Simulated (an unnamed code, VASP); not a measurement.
# One calculation of PdPtSe4, two programs

INCAR

```
PREC = Accurate
ENCUT = 500
EDIFF = 1E-6
ISMEAR = 0
SIGMA = 0.1
LREAL = F
LASPH = T
NELM = 200
ALGO = Normal
ISIF = 2
LWAVE = F
LCHARG = F
ISPIN = 2
MAGMOM = 1 1 0 0 0 0
LORBIT = 11
LMAXMIX = 4
GGA = PE
NBANDS = 35
GGA_COMPAT = F
```

The input KPOINTS:

```
Automatic mesh
0
Gamma
  4 4 2
```

Contents of POSCAR:

```
PdPtSe4
1.0
    2.8117822613     -3.6638109839      0.0000000000
    2.8117822613      3.6638109839      0.0000000000
   -0.1840844116      0.0000000000     11.6438446304
Pd Pt Se
1 1 4
Direct
    0.5000000000      0.5000000000      0.0000000000
    0.0000000000      0.0000000000      0.0000000000
    0.7469625846      0.2454367608      0.8560473712
    0.2454367608      0.7469625846      0.8560473712
    0.2530374154      0.7545632392      0.1439526288
    0.7545632392      0.2530374154      0.1439526288
```

Input for the unnamed code:

```yaml
crystal:
  lattice:
    - [2.8117823265, -3.6638115539, 0.0]
    - [2.8117823265, 3.6638115539, 0.0]
    - [-0.1840909984, 0.0, 11.6438626015]
  atoms:
    - { symbol: Pd, position: [0.5, 0.5, 0.0], spin: 1.0 }
    - { symbol: Pt, position: [0.0, 0.0, 0.0], spin: 1.0 }
    - { symbol: Se, position: [0.7469619861, 0.2454367213, 0.8560476016] }
    - { symbol: Se, position: [0.2454367213, 0.7469619861, 0.8560476016] }
    - { symbol: Se, position: [0.2530380139, 0.7545632787, 0.1439523984] }
    - { symbol: Se, position: [0.7545632787, 0.2530380139, 0.1439523984] }
basis:
  ecutwfc: 420
kpoints:
  mp_grid: { grid: [4, 4, 2] }
hamiltonian:
  xc: pbe
scf:
  occupations: { method: gaussian, width: 0.1 }
  lower_state_search: "off"
output:
  forces: true
  stress: true
  eigenvalues: true
  populations: true
magnetization:
  spin_polarized: true
```

Alike in both runs: task single point; functional PBE; k mesh 4 × 4 × 2; occupations gaussian, width 0.1 eV; collinear spin.

|  | VASP | unnamed code |
| --- | --- | --- |
| version | VASP 6.6.1 | unnamed code |
| potentials or method | VASP PAW PBE potentials, release 64 (Pd, Pt, Se), cutoff 500 eV | scalar-relativistic, plane waves, PAW |
| valence electrons in the cell | 44 | 100 |

|  | VASP | unnamed code | unnamed code less VASP |
| --- | --- | --- | --- |
| gap on the k mesh at the Fermi level (eV) | none | none | - |
| rms of the force components (eV/Å) | 0.043 | 0.044 | +0.0008 |
| net moment per atom (μB) | 0.00 | 0.00 | 0.000 |

Atom by atom the forces differ by 0.001 eV/Å (rms over components). A gap of «none» marks a metal or a gap that the smearing closes. The functional is the same, so the differences come from potentials, cutoffs and numerics. VASP's potentials hold 44 valence electrons a cell and the unnamed code's 100, so a difference there can come from the potentials and not from the codes. The unnamed code's warnings: seeded moment not kept.

Neither program's run includes spin-orbit coupling.

Time and hardware:

- unnamed code: 47 s of wall time on 1 thread of an Arm Neoverse V1, started by `dft run input.yaml --threads 1 --pin off --max-ram 2560MiB --backend cpu --events-out ev --progress --plain --runs-dir out`.

Each time is that of a single run on a shared host, so it is rough. A time includes anything else that the run computed. The unnamed code was a development build. These times show the scale of the cost.
